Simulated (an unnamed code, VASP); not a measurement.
## Two plane-wave programs on Al8H

```
Al H
1.0
     5.71352    0.00000    0.00000
     0.00000    8.08013    0.00000
     0.00000    0.00000   22.24328
Al H
16 2
Direct
  0.25000 0.25000 0.17983
  0.25000 0.75000 0.17983
  0.75000 0.25000 0.17983
  0.75000 0.75000 0.17983
  0.00000 0.00000 0.24405
  0.00000 0.50000 0.24405
  0.50000 0.00000 0.24405
  0.50000 0.50000 0.24405
  0.25000 0.25000 0.31026
  0.25000 0.75000 0.31026
  0.75000 0.25000 0.31026
  0.75000 0.75000 0.31026
  0.00000 0.00000 0.37060
  0.00000 0.50000 0.37060
  0.50000 0.00000 0.37060
  0.50000 0.50000 0.37060
  0.25000 0.15749 0.43399
  0.25000 0.34251 0.43399
```

Alike in both runs: task single point; functional PBE; k mesh 5 × 4 × 1; occupations gaussian, width 0.1 eV; no spin polarisation.

```csv
,VASP,unnamed code
version,VASP 6.6.1,unnamed code
potentials or method,"VASP PAW PBE potentials, release 64 (Al, H)","scalar-relativistic, plane waves, PAW"
plane-wave cutoff (eV),520,420
valence electrons in the cell,50,50
```

VASP gave:

```
gap on the k mesh at the Fermi level (eV) : none
rms of the force components (eV/Å)        : 0.249
```

Problem. Estimate the unnamed code's values.

Solution. gap on the k mesh at the Fermi level (eV): none; rms of the force components (eV/Å): 0.248.

Atom by atom the forces differ by 0.001 eV/Å (rms over components). A gap of «none» marks a metal or a gap that the smearing closes. With one functional, cell and mesh, what is left measures potentials, basis and numerics.

Time and hardware:

- unnamed code: 33 s of wall time on 1 thread of an Arm Neoverse V2, started by `dft run input.yaml --threads 1 --pin off --max-ram 3072MiB --backend cpu --events-out ev --progress --plain --runs-dir out`.

Each run was timed once on a host shared with other jobs, which can slow it. A time includes anything else that the run computed. The unnamed code was a development build. These times show the scale of the cost.
